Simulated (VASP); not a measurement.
# TiPd (P4/mmm) in VASP: single point with LDA

Aim: the single point of TiPd with LDA.

All numbers are computed with VASP 6.6.1; they aren't measurements. Logs are shortened: lines on timing, memory, paths and dates and some standing lists are left out, and cuts for length are marked.

**1. The cell of the first run**

It takes space group P4/mmm (No. 123, tetragonal). Conventional cell: a = 2.815 Å, b = 2.815 Å, c = 3.866 Å, α = 90.00°, β = 90.00°, γ = 90.00°. Within 3.7 Å of Ti (site symmetry 4/mmm) lie 8 Pd at 2.77 Å and 4 Ti at 2.81 Å. Pd (site symmetry 4/mmm) has 8 Ti at 2.77 Å and 4 Pd at 2.81 Å within 3.7 Å.

**2. Single point, LDA**

File INCAR:

```
SYSTEM = TiPd
PREC = Accurate ; ENCUT = 500
EDIFF = 1E-6 ; ISMEAR = -1
SIGMA = 0.15 ; LREAL = .FALSE.
LASPH = .TRUE. ; NELM = 120
ALGO = Normal ; ISIF = 2
LWAVE = .FALSE. ; LCHARG = .TRUE.
LELF = .TRUE. ; LVHAR = .TRUE.
NBANDS = 18 ; GGA_COMPAT = .FALSE.
```

File KPOINTS:

```
Automatic mesh
0
G
  12 12 9
  0 0 0
```

File POSCAR:

```
TiPd
1.0
    2.8147090000      0.0000000000      0.0000000000
    0.0000000000      2.8147090000      0.0000000000
    0.0000000000      0.0000000000      3.8657640000
Ti Pd
1 1
Direct
    0.0000000000      0.0000000000      0.0000000000
    0.5000000000      0.5000000000      0.5000000000
```

Potentials or basis: VASP PAW LDA potentials, release 64 (Ti_sv, Pd).

Command:

```sh
> cat potpaw_LDA.64/Ti_sv/POTCAR potpaw_LDA.64/Pd/POTCAR > POTCAR
> mpirun -np 1 vasp_std > vasp.out
```

OUTCAR:

```text
SYSTEM = TiPd
   PREC = Accurate
   ENCUT = 500
   EDIFF = 1E-6
   ISMEAR = -1
   LREAL = .FALSE.
   LASPH = .TRUE.
   NELM = 120
   ISIF = 2

 ion  position               nearest neighbor table
   1  0.000  0.000  0.000-   2 2.77   2 2.77   2 2.77   2 2.77   2 2.77   2 2.77   2 2.77   2 2.77

   2  0.500  0.500  0.500-   1 2.77   1 2.77   1 2.77   1 2.77   1 2.77   1 2.77   1 2.77   1 2.77

  LATTYP: Found a simple tetragonal cell.
 ALAT       =     2.8147090000
 C/A-ratio  =     1.3734151559

  Lattice vectors:

 A1 = (   2.8147090000,   0.0000000000,   0.0000000000)
 A2 = (   0.0000000000,   2.8147090000,   0.0000000000)
 A3 = (   0.0000000000,   0.0000000000,   3.8657640000)

Analysis of symmetry for initial positions (statically):
=====================================================================
 Subroutine PRICEL returns:
 Original cell was already a primitive cell.

 Routine SETGRP: Setting up the symmetry group for a
 simple tetragonal supercell.

 Subroutine GETGRP returns: Found 16 space group operations
 (whereof 16 operations were pure point group operations)
 out of a pool of 16 trial point group operations.

The static configuration has the point symmetry D_4h.

Analysis of symmetry for dynamics (positions and initial velocities):
=====================================================================
 Subroutine PRICEL returns:
 Original cell was already a primitive cell.

 Routine SETGRP: Setting up the symmetry group for a
 simple tetragonal supercell.

 Subroutine GETGRP returns: Found 16 space group operations
 (whereof 16 operations were pure point group operations)
 out of a pool of 16 trial point group operations.

The dynamic configuration has the point symmetry D_4h.

 Subroutine INISYM returns: Found 16 space group operations
 (whereof 16 operations are pure point group operations),
 and found     1 'primitive' translations

----------------------------------------------------------------------------------------

                                     Primitive cell

  volume of cell :      30.6269

  direct lattice vectors                    reciprocal lattice vectors
     2.814709000  0.000000000  0.000000000     0.355276513  0.000000000  0.000000000
     0.000000000  2.814709000  0.000000000     0.000000000  0.355276513  0.000000000
     0.000000000  0.000000000  3.865764000     0.000000000  0.000000000  0.258681078

  length of vectors
     2.814709000  2.814709000  3.865764000     0.355276513  0.355276513  0.258681078

  position of ions in fractional coordinates (direct lattice)
[... 79 lines left out ...]
   EDIFF  = 0.1E-05   stopping-criterion for ELM
   LREAL  =      F    real-space projection
   EDIFFG = 0.1E-04   stopping-criterion for IOM
   NSW    =      0    number of steps for IOM
   IBRION =     -1    ionic relax: 0-MD 1-quasi-New 2-CG
   NFREE  =      0    steps in history (QN), initial steepest desc. (CG)
   ISIF   =      2    stress and relaxation
   ISYM   =      2    0-nonsym 1-usesym 2-fastsym
   POTIM  = 0.5000    time-step for ionic-motion
   TEBEG  =    0.0;   TEEND  =   0.0 temperature during run
   PSTRESS=    0.0 pullay stress
   NELECT =      22.0000    total number of electrons
   NUPDOWN=      -1.0000    fix difference up-down
   EMIN   =  10.00;   EMAX   =-10.00  energy-range for DOS
   EFERMI =   0.00;   METHOD = LEGACY
   ISMEAR =    -1;   SIGMA  =   0.15  broadening in eV -4-tet -1-fermi 0-gaus
   EFERMI_NEDOS =   21; number of points for ismear=-14 and -15
   IALGO  =     38    algorithm
   IMIX   =      4    mixing-type and parameters
     AMIX     =   0.40;   BMIX     =  1.00
     AMIX_MAG =   1.60;   BMIX_MAG =  1.00
  volume/ion in A,a.u.               =      15.31       103.34
  Fermi-wavevector in a.u.,A,eV,Ry     =   1.466161  2.770642 29.247459  2.149628
  Thomas-Fermi vector in A             =   2.581931
   LORBIT       =      0    0 simple, 1 ext, 2 COOP (PROOUT), +10 PAW based schemes
   GGA     = CA    functional components
   LHFCALC =     F    Hartree Fock is set to
   AEXX    =    0.0000 exact exchange contribution
   IVDW    =     0    specifies the selected vdW correction
   LEPSILON=     F    determine dielectric tensor
   LRPA    =     F    only Hartree local field effects (RPA)
 non-spin polarized calculation
  energy-cutoff  :      500.00
  volume of cell :       30.63
 maximum number of plane-waves:       792
 NGX is ok and might be reduce to    24

 number of electron      22.0000005 magnetization

 Free energy of the ion-electron system (eV)
  ---------------------------------------------------
  ext. energy  EPLUGINS =         0.00000000
  ---------------------------------------------------
  free energy    TOTEN  =       -16.25229072 eV

  energy without entropy =      -16.07745430  energy(sigma->0) =      -16.16487251

 E-fermi :   9.7978     XC(G=0): -12.8561

 val. band max:        9.7955637830   @ k =   0.5000   0.2500   0.4444
 cond. band min:       9.7995430389   @ k =   0.3333   0.0833   0.1111
 fundamental gap:      0.0039792559
 Fermi energy:         9.7978027220

 k-point     1 :       0.0000    0.0000    0.0000
  band No.  band energies     occupation
      1     -46.5327      2.00000
      2     -23.2158      2.00000
      3     -22.8669      2.00000
      4     -22.8669      2.00000
      5       2.5414      2.00000
      6       4.4856      2.00000
[... 481 lines left out ...]
      5       4.6657      2.00000
      6       5.2255      2.00000
[... 10 lines left out ...]
     17      20.4764      0.00000
     18      21.2039      0.00000

 [... further k-points ...]

------------------------ aborting loop because EDIFF is reached ----------------------------------------

  FORCE on cell =-STRESS in cart. coord.  units (eV):
  Direction    XX          YY          ZZ          XY          YZ          ZX
  --------------------------------------------------------------------------------------
  -------------------------------------------------------------------------------------
  Total       -1.5359454     -1.5359454     -1.6737676      0.0000000      0.0000000      0.0000000
  in kB      -80.3496540    -80.3496540    -87.5595248      0.0000000      0.0000000      0.0000000
  external PRESSURE =     -82.7529443 kB  Pullay stress =       0.0000000 kB

 VOLUME and BASIS-vectors are now :
 -----------------------------------------------------------------------------
  energy-cutoff  :      500.00
  volume of cell :       30.63
      direct lattice vectors                 reciprocal lattice vectors
     2.814709000  0.000000000  0.000000000     0.355276513  0.000000000  0.000000000
     0.000000000  2.814709000  0.000000000     0.000000000  0.355276513  0.000000000
     0.000000000  0.000000000  3.865764000     0.000000000  0.000000000  0.258681078

 POSITION                                       TOTAL-FORCE (eV/Angst)
 -----------------------------------------------------------------------------------
      0.00000      0.00000      0.00000         0.000000      0.000000      0.000000
      1.40735      1.40735      1.93288         0.000000      0.000000      0.000000
 -----------------------------------------------------------------------------------
    total drift:                                0.000000      0.000000     -0.000000

  FREE ENERGIE OF THE ION-ELECTRON SYSTEM (eV)
  ---------------------------------------------------
  free  energy   TOTEN  =       -16.2522907203 eV

  energy  without entropy=      -16.0774542972  energy(sigma->0) =      -16.16487251
```

OSZICAR:

```text
N       E                     dE             d eps       ncg     rms          rms(c)
DAV:   1     0.179331918772E+03    0.17933E+03   -0.11135E+04  5048   0.135E+03
DAV:   2    -0.882128152727E+01   -0.18815E+03   -0.18241E+03  5202   0.354E+02
DAV:   3    -0.178674592938E+02   -0.90462E+01   -0.89237E+01  6450   0.793E+01
DAV:   4    -0.180909530723E+02   -0.22349E+00   -0.22248E+00  5972   0.111E+01
DAV:   5    -0.180983274303E+02   -0.73744E-02   -0.73729E-02  6082   0.183E+00    0.109E+01
DAV:   6    -0.165284613258E+02    0.15699E+01   -0.75586E+00  5404   0.262E+01    0.515E+00
DAV:   7    -0.164616805810E+02    0.66781E-01   -0.38030E+00  5474   0.158E+01    0.370E+00
DAV:   8    -0.162541281806E+02    0.20755E+00   -0.73854E-01  5796   0.728E+00    0.113E+00
DAV:   9    -0.162542322585E+02   -0.10408E-03   -0.46056E-02  5634   0.207E+00    0.526E-01
DAV:  10    -0.162522050287E+02    0.20272E-02   -0.13335E-02  5778   0.954E-01    0.103E-01
DAV:  11    -0.162523118390E+02   -0.10681E-03   -0.54177E-04  6444   0.199E-01    0.256E-02
DAV:  12    -0.162522921934E+02    0.19646E-04   -0.64737E-05  5580   0.786E-02    0.168E-02
DAV:  13    -0.162522911544E+02    0.10390E-05   -0.86967E-06  5440   0.245E-02    0.506E-03
DAV:  14    -0.162522907203E+02    0.43410E-06   -0.77978E-07  3154   0.108E-02
   1 F= -.16252291E+02 E0= -.16164873E+02  d E =-.174836E+00
```

Run time: 53 s. Hardware: 1 thread of Intel Xeon 8481C, shared host; peak memory 0.19 GiB.

What came out:

- Free energy: -16.2523 eV
- Pressure: -8.3 GPa
- Band gap on the k mesh: zero (bands 11 and 12 overlap by 3.36 eV)

Caveat: the cell stands under tension.
